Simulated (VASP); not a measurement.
Wanted: the native input for a VASP 6.6.1 run.

```yaml
Task: electric field gradients
Functional: PBE
Potentials_or_basis: VASP PAW PBE potentials, release 64 (W_sv, S)
Cutoff: 520 eV
k_mesh: 13 × 13 × 13
Occupations: fermi-dirac, width 0.08 eV
Spin: no spin polarisation
Dipole_correction: no
Further_INCAR_settings: ALGO = Normal; EDIFF = 1e-08; NBANDS = 20
```

The structure of WS2 lies in POSCAR:

```
WS2
1.0
    1.5737194071      0.9085873233      6.1427167022
   -1.5737194071      0.9085873233      6.1427167022
    0.0000000000     -1.8171746466      6.1427167022
W S
1 2
Direct
    0.0000000000      0.0000000000      0.0000000000
    0.7503000000      0.7503000000      0.7503000000
    0.5810000000      0.5810000000      0.5810000000
```

These files were run (other wordings do the same):

INCAR

```
  PREC = Accurate
  ENCUT = 520
  EDIFF = 1E-8
  ISMEAR = -1
  SIGMA = 0.08
  LREAL = F
  LASPH = T
  NELM = 80
  ALGO = Normal
  ISIF = 2
  LWAVE = F
  LCHARG = F
  GGA = PE
  LEFG = T
  NBANDS = 20
```

KPOINTS

```
regular mesh
0
Gamma
  13 13 13
```

Potentials or basis: VASP PAW PBE potentials, release 64 (W_sv, S).

Run with:

```sh
$ cat potpaw_PBE.64/W_sv/POTCAR potpaw_PBE.64/S/POTCAR > POTCAR
$ mpirun -np 1 vasp_std > vasp.out
```

Results of the run:

```yaml
Pressure: 6.4 GPa
Largest_force: 0.701 eV/Å
Band_gap_on_the_k_mesh: 1.07 eV (least direct gap 2.14 eV)
Largest_electric_field_gradient_by_atom: W -155.5; S -49.4, -41.7 V/Å²
```

Caveat: the cell stands under pressure; without QUAD_EFG the Cq values of the log hold for a quadrupole moment of 1 mb, not for the nuclei; spin-orbit coupling is left out, which moves the levels of the heavy elements.

It took 8.8 min on 1 thread of AMD EPYC 9R45 96-Core Processor (Zen 5), on a shared host, peak memory 0.44 GiB.
